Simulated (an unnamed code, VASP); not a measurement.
Two plane-wave programs on Zr3ZnN3

```
Zr Zn N
1.0
     3.19904    0.00000    0.00000
     0.00000    3.19904    0.00000
     0.00000    0.00000    8.91070
Zr Zn N
3 1 3
Cartesian
  0.0000 0.0000 4.4554
  1.5995 1.5995 6.9072
  1.5995 1.5995 2.0035
  0.0000 0.0000 0.0000
  0.0000 0.0000 6.6571
  0.0000 0.0000 2.2536
  1.5995 1.5995 4.4554
```

Alike in both runs: task single point; functional r2SCAN; k mesh 10 × 10 × 4; occupations gaussian, width 0.1 eV; no spin polarisation.

|  | VASP | unnamed code |
| --- | --- | --- |
| version | VASP 6.6.1 | unnamed code |
| potentials or method | VASP PAW PBE potentials, release 64 (Zr_sv, Zn, N) | scalar-relativistic, plane waves, PAW |
| plane-wave cutoff (eV) | 520 | 500 |
| valence electrons in the cell | 63 | 63 |

```csv
,VASP,unnamed code,unnamed code less VASP
gap on the k mesh at the Fermi level (eV),none,none,-
pressure (GPa),-1.5,-1.8,-0.31
"traceless stress, the component that is largest in VASP (GPa)",-0.31,-0.26,+0.044
rms of the force components (eV/Å),0.106,0.103,-0.0027
```

VASP's potentials were made for PBE, not for r2SCAN. Atom by atom the forces differ by 0.003 eV/Å (rms over components). A gap of «none» marks a metal or a gap that the smearing closes.

Time and hardware:

|  | VASP | unnamed code |
| --- | --- | --- |
| wall time | not given | 167 s |
| run on | 1 core | 1 thread |
| processor | AMD EPYC 9R45 (Zen 5) | AMD EPYC 7R43 (Zen 3) |
| launch command | `mpirun -np 1 vasp_std > vasp.out` | `dft run input.yaml --threads 1 --pin off --max-ram 2560MiB --backend cpu --events-out ev --progress --plain --runs-dir out` |

Each run was timed once on a shared host, so it is rough. A time includes anything else that the run computed. The unnamed code was a development build.
